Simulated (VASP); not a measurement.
Set up this calculation in VASP 6.6.1, as the native input.

```yaml
Task: single point
Functional: LDA
Potentials_or_basis: VASP PAW LDA potentials, release 64 (Ba_sv, Ti_sv, O_h)
Cutoff: 1340 eV
k_mesh: 6 × 6 × 6
Occupations: gaussian, width 0.01 eV
Spin: no spin polarisation
Dipole_correction: no
Further_INCAR_settings: ALGO = Normal; EDIFF = 1e-06; NBANDS = 28
```

The structure of BaTiO3 lies in POSCAR:

```
BaTiO3
1.0
    3.9723669980      0.0000000000      0.0000000000
    0.0000000000      3.9723669980      0.0000000000
    0.0000000000      0.0000000000      4.1122280131
Ba Ti O
1 1 3
Direct
    0.0000000000      0.0000000000     -0.0043575938
    0.5000000000      0.5000000000      0.4775259965
    0.5000000000      0.5000000000      0.0345448926
    0.5000000000      0.0000000000      0.5176433524
    0.0000000000      0.5000000000      0.5176433524
```

These files were run (other wordings do the same):

INCAR

```
ALGO = Normal
EDIFF = 1E-6
ENCUT = 1340
GGA = CA
GGA_COMPAT = F
ISIF = 2
ISMEAR = 0
LASPH = T
LCHARG = F
LREAL = F
LWAVE = F
NBANDS = 28
NELM = 120
PREC = Accurate
SIGMA = 0.01
```

KPOINTS

```
k-points
0
Gamma
  6 6 6
```

Potentials or basis: VASP PAW LDA potentials, release 64 (Ba_sv, Ti_sv, O_h).

The run is started by

```sh
$ cat potpaw_LDA.64/Ba_sv/POTCAR potpaw_LDA.64/Ti_sv/POTCAR potpaw_LDA.64/O_h/POTCAR > POTCAR
$ mpirun -np 1 vasp_std > vasp.out
```

It gave:

```
Pressure               : -5.9 GPa
Largest force          : 0.030 eV/Å
Band gap on the k mesh : 1.72 eV (least direct gap 2.22 eV)
```

Caveat: the cell stands under tension; spin-orbit coupling is left out, which moves the levels of the heavy elements.

Run time: 5.9 min on 1 thread of AMD EPYC 7R43 64-Core Processor (Zen 3), on a shared host, peak memory 0.44 GiB.
